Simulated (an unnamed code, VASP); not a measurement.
This is a calculation of AlAs for the unnamed code.

The input input.yaml:

```yaml
crystal:
  lattice:
    - [0.0, 2.7921466621, 2.7921466621]
    - [2.7921466621, 0.0, 2.7921466621]
    - [2.7921466621, 2.7921466621, 0.0]
  atoms:
    - { symbol: As, position: [0.25, 0.25, 0.25] }
    - { symbol: Al, position: [0.0, 0.0, 0.0] }
kpoints:
  mp_grid: { grid: [8, 8, 8] }
scf:
  occupations: { method: fermi_dirac, width: 0.1 }
hamiltonian:
  xc: revpbe
  dispersion: d4
  pseudopotentials: { kind: all_electron, lapw: { basis_error: 0.001 } }
output:
  forces: true
  stress: true
  eigenvalues: true
```

Potentials or basis: all-electron LAPW, scalar-relativistic.

The run is started by

```sh
$ dft run input.yaml --threads 1 --pin off --max-ram 3072MiB --backend cpu --events-out ev --progress --plain --runs-dir out
```

Problem. Translate it to VASP 6.6.1. Potentials there: VASP PAW PBE potentials, release 64 (As, Al).

Solution. As run (the cutoff follows the program's own potentials):

File INCAR:

```
  PREC = Accurate
  ENCUT = 500
  EDIFF = 1E-6
  ISMEAR = -1
  SIGMA = 0.1
  LREAL = F
  LASPH = T
  NELM = 120
  ALGO = Normal
  ISIF = 2
  LWAVE = F
  LCHARG = F
  GGA = RE
  IVDW = 13
  NBANDS = 11
  GGA_COMPAT = F
```

File KPOINTS:

```
Automatic mesh
0
Gamma
  8 8 8
```

File POSCAR:

```
AlAs
1.0
    0.0000000000      2.7921466621      2.7921466621
    2.7921466621      0.0000000000      2.7921466621
    2.7921466621      2.7921466621      0.0000000000
As Al
1 1
Direct
    0.2500000000      0.2500000000      0.2500000000
    0.0000000000      0.0000000000      0.0000000000
```

Potentials or basis: VASP PAW PBE potentials, release 64 (As, Al).

The run is started by

```console
$ cat potpaw_PBE.64/As/POTCAR potpaw_PBE.64/Al/POTCAR > POTCAR
$ mpirun -np 1 vasp_std > vasp.out
```

Both were run:

|  | VASP | unnamed code | unnamed code less VASP |
| --- | --- | --- | --- |
| gap on the k mesh at the Fermi level (eV) | 1.41 | 1.42 | +0.008 |
| least direct gap on the mesh (eV) | 2.49 | 2.48 | -0.009 |
| pressure (GPa) | 2.7 | 2.5 | -0.18 |

VASP's potentials were made for PBE, not for revPBE. The unnamed code ran all-electron here, and VASP with PAW potentials.

Time and hardware:

- unnamed code: 11 s of wall time on 1 thread of an Intel Xeon at 2.7 GHz, started by `dft run input.yaml --threads 1 --pin off --max-ram 3072MiB --backend cpu --events-out ev --progress --plain --runs-dir out`.

Each run was timed once on a shared host, so it is rough. A run may also have computed things that aren't shown. The unnamed code was a development build.
